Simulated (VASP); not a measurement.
## AlGa3N4: single point with LDA

The system is AlGa3N4.

```
Al Ga N
1.0
     4.47169    0.00000    0.00000
     0.00000    4.47169    0.00000
     0.00000    0.00000    4.47169
Al Ga N
1 3 4
Direct
  0.00000 0.00000 0.00000
  0.50000 0.50000 0.98882
  0.50000 0.00000 0.50000
  0.00000 0.50000 0.50000
  0.75571 0.75571 0.24429
  0.75571 0.24429 0.75571
  0.24429 0.75571 0.75571
  0.24429 0.24429 0.24429
```

This cell differs from its parent crystal: atom 2 (Ga) moved -0.050 Å along Cartesian [0 0 1].

- Program: VASP 6.6.1
- Task: single point
- Functional: LDA
- Potentials or basis: VASP PAW LDA potentials, release 64 (Al, Ga_d, N)
- Cutoff: 520 eV
- k mesh: 6 × 6 × 6
- Occupations: gaussian, width 0.05 eV
- Spin: no spin polarisation

| Item | Value |
| --- | --- |
| Pressure | -4.8 GPa |
| Largest force | 0.849 eV/Å |
| Band gap on the k mesh | 2.33 eV |

Forces in eV/Å, atoms in the order of the input:
```
Al   0.000  0.000  0.154
Ga   0.000  0.000  0.849
Ga   0.000  0.000 -0.224
Ga   0.000  0.000 -0.224
N   -0.175 -0.175 -0.047
N    0.027 -0.027 -0.231
N   -0.027  0.027 -0.231
N    0.175  0.175 -0.047
```

Stress tensor (GPa, compression positive):
```
-4.80 -0.64  0.00
-0.64 -4.80  0.00
 0.00  0.00 -4.93
```

Levels at points of the mesh, in eV from the valence-band top:
```csv
k point,band 28,band 29,band 30,band 31,band 32,band 33,band 34,band 35
"(0.00, 0.00, 0.00)",-2.43,-0.04,-0.02,0.00,2.33,3.22,3.35,3.47
"(0.50, 0.00, 0.00)",-1.50,-1.49,-1.21,-1.21,4.82,4.92,6.12,6.12
"(0.00, 0.00, 0.50)",-1.61,-1.42,-1.25,-1.15,4.79,4.97,6.03,6.20
"(0.50, 0.50, 0.00)",-1.09,-1.02,-0.84,-0.62,6.53,6.73,6.73,7.18
"(0.00, 0.50, 0.50)",-1.01,-0.97,-0.96,-0.62,6.53,6.74,6.74,7.17
"(0.50, 0.50, 0.50)",-0.77,-0.75,-0.66,-0.62,4.85,4.86,4.87,6.12
```

It took 3.5 min on 1 thread of Intel(R) Xeon(R) Platinum 8488C (Sapphire Rapids), with other jobs on the host, peak memory 0.27 GiB.

Caveat: the cell differs from its parent crystal (atom 2 (Ga) moved -0.050 Å along Cartesian [0 0 1]); the cell stands under tension.
